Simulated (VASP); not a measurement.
# Si (I4_1/amd) in VASP: settings compared

Aim: see how the results for Si move with the level of theory and the settings. Levels: PBE, r2SCAN, HSE06. Tasks: single point.

Program: VASP 6.6.1. These are calculated values, not measurements. Logs are shortened: lines on timing, memory, paths and dates and some standing lists are left out, and cuts for length are marked.

## (1) The cell of the first run

Symmetry: I4_1/amd, No. 141, tetragonal system. Conventional cell: a = 4.038 Å, b = 4.038 Å, c = 5.444 Å, α = 90.00°, β = 90.00°, γ = 90.00°. Si (site symmetry -4m2) has 4 Si at 2.43 Å within 3.2 Å.

## (2) Single point, PBE (biaxial xy strain +4.9%)

File INCAR:

```
SYSTEM = Si
ALGO = Normal
EDIFF = 1E-7
ENCUT = 520
GGA = PE
ISIF = 2
ISMEAR = -1
LASPH = .True.
LCHARG = .True.
LELF = .True.
LREAL = .False.
LVHAR = .True.
LWAVE = .False.
NBANDS = 11
NELM = 60
PREC = Accurate
SIGMA = 0.02
```

File KPOINTS:

```
k-points
0
Gamma
  8 8 8
  0 0 0
```

File POSCAR:

```
Si
1.0
    0.0000000000      2.8552305102      2.7221188962
    2.8552305102      0.0000000000      2.7221188962
    2.8552305102      2.8552305102      0.0000000000
Si
2
Direct
    0.0000000000      0.0000000000      0.0000000000
    0.2500000000      0.2500000000      0.2500000000
```

Potentials or basis: VASP PAW PBE potentials, release 64 (Si).

On the command line:

```
$ cat potpaw_PBE.64/Si/POTCAR > POTCAR
$ mpirun -np 1 vasp_std > vasp.out
```

OUTCAR:

```text
SYSTEM = Si
   EDIFF = 1E-7
   ENCUT = 520
   GGA = PE
   ISIF = 2
   ISMEAR = -1
   LASPH = .True.
   LREAL = .False.
   NELM = 60
   PREC = Accurate

 ion  position               nearest neighbor table
   1  0.000  0.000  0.000-   2 2.43   2 2.43   2 2.43   2 2.43
   2  0.250  0.250  0.250-   1 2.43   1 2.43   1 2.43   1 2.43

  LATTYP: Found a body centered tetragonal cell.
 ALAT       =     4.0379057112
 C/A-ratio  =     1.3482825459

  Lattice vectors:

 A1 = (   0.0000000000,  -2.8552305102,  -2.7221188962)
 A2 = (   0.0000000000,   2.8552305102,  -2.7221188962)
 A3 = (   2.8552305102,   0.0000000000,   2.7221188962)

Analysis of symmetry for initial positions (statically):
=====================================================================
 Subroutine PRICEL returns:
 Original cell was already a primitive cell.

 Routine SETGRP: Setting up the symmetry group for a
 body centered tetragonal supercell.

 Subroutine GETGRP returns: Found 16 space group operations
 (whereof  8 operations were pure point group operations)
 out of a pool of 16 trial point group operations.

The static configuration has the point symmetry D_2d.
 The point group associated with its full space group is D_4h.

Analysis of symmetry for dynamics (positions and initial velocities):
=====================================================================
 Subroutine PRICEL returns:
 Original cell was already a primitive cell.

 Routine SETGRP: Setting up the symmetry group for a
 body centered tetragonal supercell.

 Subroutine GETGRP returns: Found 16 space group operations
 (whereof  8 operations were pure point group operations)
 out of a pool of 16 trial point group operations.

The dynamic configuration has the point symmetry D_2d.
 The point group associated with its full space group is D_4h.

 Subroutine INISYM returns: Found 16 space group operations
 (whereof  8 operations are pure point group operations),
 and found     1 'primitive' translations

----------------------------------------------------------------------------------------

                                     Primitive cell

  volume of cell :      44.3833

  direct lattice vectors                    reciprocal lattice vectors
     0.000000000  2.855230510  2.722118896    -0.175117210  0.175117210  0.183680441
     2.855230510  0.000000000  2.722118896     0.175117210 -0.175117210  0.183680441
     2.855230510  2.855230510  0.000000000     0.175117210  0.175117210 -0.183680441

  length of vectors
     3.944904631  3.944904631  4.037905711     0.308335173  0.308335173  0.308335173

[... 85 lines left out ...]
   NFREE  =      0    steps in history (QN), initial steepest desc. (CG)
   ISIF   =      2    stress and relaxation
   ISYM   =      2    0-nonsym 1-usesym 2-fastsym
   POTIM  = 0.5000    time-step for ionic-motion
   TEBEG  =    0.0;   TEEND  =   0.0 temperature during run
   PSTRESS=    0.0 pullay stress
   NELECT =       8.0000    total number of electrons
   NUPDOWN=      -1.0000    fix difference up-down
   EMIN   =  10.00;   EMAX   =-10.00  energy-range for DOS
   EFERMI =   0.00;   METHOD = LEGACY
   ISMEAR =    -1;   SIGMA  =   0.02  broadening in eV -4-tet -1-fermi 0-gaus
   EFERMI_NEDOS =   21; number of points for ismear=-14 and -15
   IALGO  =     38    algorithm
   IMIX   =      4    mixing-type and parameters
     AMIX     =   0.40;   BMIX     =  1.00
     AMIX_MAG =   1.60;   BMIX_MAG =  1.00
  volume/ion in A,a.u.               =      22.19       149.76
  Fermi-wavevector in a.u.,A,eV,Ry     =   0.924766  1.747554 11.635586  0.855191
  Thomas-Fermi vector in A             =   2.050547
   LORBIT       =      0    0 simple, 1 ext, 2 COOP (PROOUT), +10 PAW based schemes
   GGA     = PE    functional components
   LHFCALC =     F    Hartree Fock is set to
   AEXX    =    0.0000 exact exchange contribution
   IVDW    =     0    specifies the selected vdW correction
   LEPSILON=     F    determine dielectric tensor
   LRPA    =     F    only Hartree local field effects (RPA)
 non-spin polarized calculation
  energy-cutoff  :      520.00
  volume of cell :       44.38
 maximum number of plane-waves:      1219
 NGX is ok and might be reduce to    30
   NGX = 15   NGY = 15   NGZ = 15

 number of electron       8.0000000 magnetization

 Free energy of the ion-electron system (eV)
  ---------------------------------------------------
  ext. energy  EPLUGINS =         0.00000000
  ---------------------------------------------------
  free energy    TOTEN  =       -10.75568987 eV

  energy without entropy =      -10.75568874  energy(sigma->0) =      -10.75568930

 E-fermi :   5.1813     XC(G=0):  -9.0126

 val. band max:        5.0401292684   @ k =   0.0000   0.0000   0.0000
 cond. band min:       5.3363982889   @ k =   0.3750   0.3750   0.0000
 fundamental gap:      0.2962690205
 Fermi energy:         5.1813250293

 k-point     1 :       0.0000    0.0000    0.0000
  band No.  band energies     occupation
      1      -6.4441      2.00000
      2       4.7369      2.00000
      3       4.7369      2.00000
      4       5.0401      1.99828
      5       7.0399      0.00000
      6       7.2388      0.00000
      7       7.4246      0.00000
      8       7.4246      0.00000
      9      12.1055      0.00000
     10      12.4044      0.00000
     11      12.8637      0.00000
[... 309 lines left out ...]
 k-point    24 :       0.3750    0.0000    0.1250
  band No.  band energies     occupation
      1      -5.0460      2.00000
      2      -0.1952      2.00000
      3       3.0178      2.00000
      4       3.5206      2.00000
      5       7.0077      0.00000
      6       8.1153      0.00000
      7       9.2774      0.00000
      8      10.2667      0.00000
      9      13.4887      0.00000
     10      13.8265      0.00000
     11      14.2941      0.00000

 [... further k-points ...]
[... 5 lines left out ...]
  --------------------------------------------------------------------------------------
  -------------------------------------------------------------------------------------
  Total       -2.0870782     -2.0870782     -0.9299628      0.0000000     -0.0000000      0.0000000
  in kB      -75.3407379    -75.3407379    -33.5704145      0.0000000     -0.0000000      0.0000000
  external PRESSURE =     -61.4172967 kB  Pullay stress =       0.0000000 kB

 VOLUME and BASIS-vectors are now :
 -----------------------------------------------------------------------------
  energy-cutoff  :      520.00
  volume of cell :       44.38
      direct lattice vectors                 reciprocal lattice vectors
     0.000000000  2.855230510  2.722118896    -0.175117210  0.175117210  0.183680441
     2.855230510  0.000000000  2.722118896     0.175117210 -0.175117210  0.183680441
     2.855230510  2.855230510  0.000000000     0.175117210  0.175117210 -0.183680441

 POSITION                                       TOTAL-FORCE (eV/Angst)
 -----------------------------------------------------------------------------------
      0.00000      0.00000      0.00000         0.000000      0.000000      0.000000
      1.42762      1.42762      1.36106         0.000000      0.000000     -0.000000
 -----------------------------------------------------------------------------------
    total drift:                               -0.000000     -0.000000     -0.000000

  FREE ENERGIE OF THE ION-ELECTRON SYSTEM (eV)
  ---------------------------------------------------
  free  energy   TOTEN  =       -10.7556898670 eV

  energy  without entropy=      -10.7556887395  energy(sigma->0) =      -10.75568930
```

OSZICAR:

```text
N       E                     dE             d eps       ncg     rms          rms(c)
DAV:   1     0.639972358256E+01    0.63997E+01   -0.31014E+03  1298   0.551E+02
DAV:   2    -0.103163793227E+02   -0.16716E+02   -0.16039E+02  1706   0.822E+01
DAV:   3    -0.108773807845E+02   -0.56100E+00   -0.55751E+00  1670   0.126E+01
DAV:   4    -0.108824884982E+02   -0.51077E-02   -0.51070E-02  1567   0.152E+00
DAV:   5    -0.108825454640E+02   -0.56966E-04   -0.56965E-04  1632   0.151E-01    0.426E+00
DAV:   6    -0.107967833838E+02    0.85762E-01   -0.43842E-02  1471   0.871E-01    0.257E+00
DAV:   7    -0.107540837262E+02    0.42700E-01   -0.93457E-02  1468   0.138E+00    0.136E-01
DAV:   8    -0.107554321071E+02   -0.13484E-02   -0.47989E-03  1487   0.362E-01    0.733E-02
DAV:   9    -0.107556692819E+02   -0.23717E-03   -0.24989E-04  1604   0.918E-02    0.502E-02
DAV:  10    -0.107556885004E+02   -0.19218E-04   -0.16774E-05  1569   0.241E-02    0.391E-03
DAV:  11    -0.107556896780E+02   -0.11777E-05   -0.20084E-06  1609   0.726E-03    0.290E-03
DAV:  12    -0.107556898093E+02   -0.13125E-06   -0.44624E-07  1490   0.411E-03    0.165E-03
DAV:  13    -0.107556898670E+02   -0.57706E-07   -0.38735E-09   958   0.437E-04
   1 F= -.10755690E+02 E0= -.10755689E+02  d E =-.112751E-05
```

stdout:

```text
POSCAR found type information on POSCAR Si
 POSCAR found :  1 types and       2 ions
 scaLAPACK will be used
 LDA part: xc-table for (Slater+PW92), standard interpolation
 POSCAR, INCAR and KPOINTS ok, starting setup
 FFT: planning ... GRIDC
 FFT: planning ... GRID_SOFT
 FFT: planning ... GRID
 WAVECAR not read
 entering main loop
```

It took 20 s on 1 thread of Intel Xeon Platinum 8488C (Sapphire Rapids), shared host; peak memory 0.16 GiB.

Results:

* Free energy: -10.7557 eV
* Pressure: -6.1 GPa
* Band gap on the k mesh: 0.30 eV, indirect (least direct gap 2.00 eV)

Stress tensor (GPa, compression positive):
```
-7.53  0.00  0.00
 0.00 -7.53  0.00
 0.00  0.00 -3.36
```

Caveat: the cell differs from its parent crystal (biaxial xy strain +4.9%).

## (3) Single point, r2SCAN (biaxial xy strain +4.9%)

POSCAR is that of step 2.

File INCAR.step1:

```
  PREC = Accurate
  ENCUT = 520
  ISMEAR = 0
  SIGMA = 0.01
  LREAL = False
  LASPH = True
  NELM = 60
  NBANDS = 11
  GGA = PE
  ALGO = Normal
  EDIFF = 1E-4
  LWAVE = True
  LCHARG = False
```

File INCAR.step2:

```
  PREC = Accurate
  ENCUT = 520
  EDIFF = 1E-6
  ISMEAR = 0
  SIGMA = 0.01
  LREAL = False
  LASPH = True
  NELM = 60
  ALGO = Normal
  ISIF = 2
  LWAVE = False
  LCHARG = False
  METAGGA = R2SCAN
  LMIXTAU = True
  NBANDS = 11
  ISTART = 1
```

File KPOINTS:

```
regular mesh
0
Gamma
  8 8 8
```

Potentials or basis: VASP PAW PBE potentials, release 64 (Si).

On the command line:

```
$ cat potpaw_PBE.64/Si/POTCAR > POTCAR
$ cp INCAR.step1 INCAR
$ mpirun -np 1 vasp_std > vasp.out
$ cp INCAR.step2 INCAR
$ mpirun -np 1 vasp_std > vasp.out
```

OUTCAR:

```text
PREC = Accurate
   ENCUT = 520
   EDIFF = 1E-6
   ISMEAR = 0
   LREAL = False
   LASPH = True
   NELM = 60
   ISIF = 2
   METAGGA = R2SCAN
   ISTART = 1

 ion  position               nearest neighbor table
   1  0.000  0.000  0.000-   2 2.43   2 2.43   2 2.43   2 2.43
   2  0.250  0.250  0.250-   1 2.43   1 2.43   1 2.43   1 2.43

  LATTYP: Found a body centered tetragonal cell.
 ALAT       =     4.0379057112
 C/A-ratio  =     1.3482825459

  Lattice vectors:

 A1 = (   0.0000000000,  -2.8552305102,  -2.7221188962)
 A2 = (   0.0000000000,   2.8552305102,  -2.7221188962)
 A3 = (   2.8552305102,   0.0000000000,   2.7221188962)

Analysis of symmetry for initial positions (statically):
=====================================================================
 Subroutine PRICEL returns:
 Original cell was already a primitive cell.

 Routine SETGRP: Setting up the symmetry group for a
 body centered tetragonal supercell.

 Subroutine GETGRP returns: Found 16 space group operations
 (whereof  8 operations were pure point group operations)
 out of a pool of 16 trial point group operations.

The static configuration has the point symmetry D_2d.
 The point group associated with its full space group is D_4h.

[... 166 lines left out ...]
 fundamental gap:      0.4522776885
 Fermi energy:         5.0205877220

 k-point     1 :       0.0000    0.0000    0.0000
  band No.  band energies     occupation
      1      -7.0839      2.00000
      2       4.6347      2.00000
      3       4.6347      2.00000
      4       4.9585      2.00000
      5       7.3178      0.00000
      6       7.4718      0.00000
      7       7.5236      0.00000
      8       7.5236      0.00000
      9      12.4053      0.00000
     10      12.9795      0.00000
     11      13.1957      0.00000
[... 309 lines left out ...]
 k-point    24 :       0.3750    0.0000    0.1250
  band No.  band energies     occupation
      1      -5.6094      2.00000
      2      -0.4904      2.00000
      3       2.8494      2.00000
      4       3.3488      2.00000
      5       7.1933      0.00000
      6       8.3035      0.00000
      7       9.4961      0.00000
      8      10.5777      0.00000
      9      14.0008      0.00000
     10      14.3226      0.00000
     11      14.8455      0.00000

 [... further k-points ...]
[... 5 lines left out ...]
  --------------------------------------------------------------------------------------
  -------------------------------------------------------------------------------------
  Total       -2.5767916     -2.5767916     -1.3047683      0.0000000      0.0000000      0.0000000
  in kB      -93.0187393    -93.0187393    -47.1003959      0.0000000      0.0000000      0.0000000
  external PRESSURE =     -77.7126249 kB  Pullay stress =       0.0000000 kB

 VOLUME and BASIS-vectors are now :
 -----------------------------------------------------------------------------
  energy-cutoff  :      520.00
  volume of cell :       44.38
      direct lattice vectors                 reciprocal lattice vectors
     0.000000000  2.855230510  2.722118896    -0.175117210  0.175117210  0.183680441
     2.855230510  0.000000000  2.722118896     0.175117210 -0.175117210  0.183680441
     2.855230510  2.855230510  0.000000000     0.175117210  0.175117210 -0.183680441

 POSITION                                       TOTAL-FORCE (eV/Angst)
 -----------------------------------------------------------------------------------
      0.00000      0.00000      0.00000        -0.000000     -0.000000     -0.000000
      1.42762      1.42762      1.36106         0.000000      0.000000      0.000000
 -----------------------------------------------------------------------------------
    total drift:                               -0.000000     -0.000000     -0.000000

  FREE ENERGIE OF THE ION-ELECTRON SYSTEM (eV)
  ---------------------------------------------------
  free  energy   TOTEN  =       -17.4174938420 eV

  energy  without entropy=      -17.4174938420  energy(sigma->0) =      -17.41749384
```

OUTCAR.step1:

```text
PREC = Accurate
   ENCUT = 520
   ISMEAR = 0
   LREAL = False
   LASPH = True
[... 561 lines left out ...]
      0.00000      0.00000      0.00000         0.000000      0.000000     -0.000000
      1.42762      1.42762      1.36106        -0.000000     -0.000000      0.000000
 -----------------------------------------------------------------------------------
    total drift:                               -0.000000     -0.000000     -0.000000

  FREE ENERGIE OF THE ION-ELECTRON SYSTEM (eV)
  ---------------------------------------------------
  free  energy   TOTEN  =       -10.7556882954 eV

  energy  without entropy=      -10.7556882954  energy(sigma->0) =      -10.75568830
```

OSZICAR.step1:

```text
N       E                     dE             d eps       ncg     rms          rms(c)
DAV:   1     0.640011217377E+01    0.64001E+01   -0.31014E+03  1298   0.551E+02
DAV:   2    -0.103162929999E+02   -0.16716E+02   -0.16058E+02  1706   0.823E+01
DAV:   3    -0.108773807835E+02   -0.56109E+00   -0.55751E+00  1670   0.126E+01
DAV:   4    -0.108824884979E+02   -0.51077E-02   -0.51070E-02  1567   0.152E+00
DAV:   5    -0.108825454635E+02   -0.56966E-04   -0.56965E-04  1632   0.151E-01    0.426E+00
DAV:   6    -0.107967833771E+02    0.85762E-01   -0.43842E-02  1471   0.871E-01    0.257E+00
DAV:   7    -0.107540834846E+02    0.42700E-01   -0.93457E-02  1468   0.138E+00    0.136E-01
DAV:   8    -0.107554319265E+02   -0.13484E-02   -0.47986E-03  1487   0.362E-01    0.733E-02
DAV:   9    -0.107556691564E+02   -0.23723E-03   -0.24997E-04  1604   0.918E-02    0.502E-02
DAV:  10    -0.107556882954E+02   -0.19139E-04   -0.16067E-05   914   0.241E-02
   1 F= -.10755688E+02 E0= -.10755688E+02  d E =-.850898E-63
```

Wall time 66 s (1 thread of Intel Xeon Platinum 8488C (Sapphire Rapids), shared host); peak memory 0.17 GiB.

Results:

| Quantity | Value |
| --- | --- |
| Free energy | -17.4175 eV |
| Pressure | -7.8 GPa |
| Band gap on the k mesh | 0.45 eV, indirect (least direct gap 2.36 eV) |

Caveat: the cell differs from its parent crystal (biaxial xy strain +4.9%); the PAW data sets were made with another functional, which shifts forces and pressure a little.

[end of part 1 of 2]
